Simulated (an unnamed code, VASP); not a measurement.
## One calculation of BAs, two programs

```xyz
2
Lattice="2.1275 0.0000 0.0000 0.0000 3.1741 0.0000 0.0000 0.0000 4.9510" Properties=species:S:1:pos:R:3 pbc="T T T"
B     0.0000    1.5870    0.0000
As    1.0638    1.5870    2.4755
```

Alike in both runs: task relaxation of cell and atoms; functional revPBE; dispersion D3(BJ); k mesh 12 × 8 × 6; occupations fermi-dirac, width 0.05 eV; no spin polarisation.

|  | VASP | unnamed code |
| --- | --- | --- |
| version | VASP 6.6.1 | unnamed code |
| potentials or method | VASP PAW PBE potentials, release 64 (B, As) | unnamed-code PAW |
| plane-wave cutoff (eV) | 600 | 420 |
| valence electrons in the cell | 8 | 18 |

```tsv
	VASP	unnamed code	unnamed code less VASP
gap on the k mesh at the Fermi level, each at its own relaxed structure (eV)	none	none	-
relaxed volume (Å³/atom)	12.30	14.36	+2.060
relaxed cell length with the largest relative difference (Å)	3.118	4.338	+1.2203
```

VASP's potentials were made for PBE, not for revPBE. A gap of «none» marks a metal or a gap that the smearing closes. One of these differences is far larger than is usual between the two programs; its cause wasn't traced. VASP's potentials hold 8 valence electrons a cell and the unnamed code's 18, so a difference there can come from the potentials and not from the codes.

Noted on VASP's run: the volume moved by over 15 %. Noted on the unnamed code's run: the plane-wave basis is chosen anew once the cell has moved, so the energies of steps on either side of that aren't comparable.

How long it took:

- unnamed code: 55 s of wall time on 2 threads of an Arm Neoverse V1, started by `dft run input.yaml --threads 2 --pin off --max-ram 5632MiB --backend cpu --events-out ev --progress --plain --runs-dir out`.

Each time is that of a single run on a host shared with other jobs, which can slow it. The unnamed code's time covers its whole relaxation, of 25 steps. The unnamed code was a development build. These times show the scale of the cost.
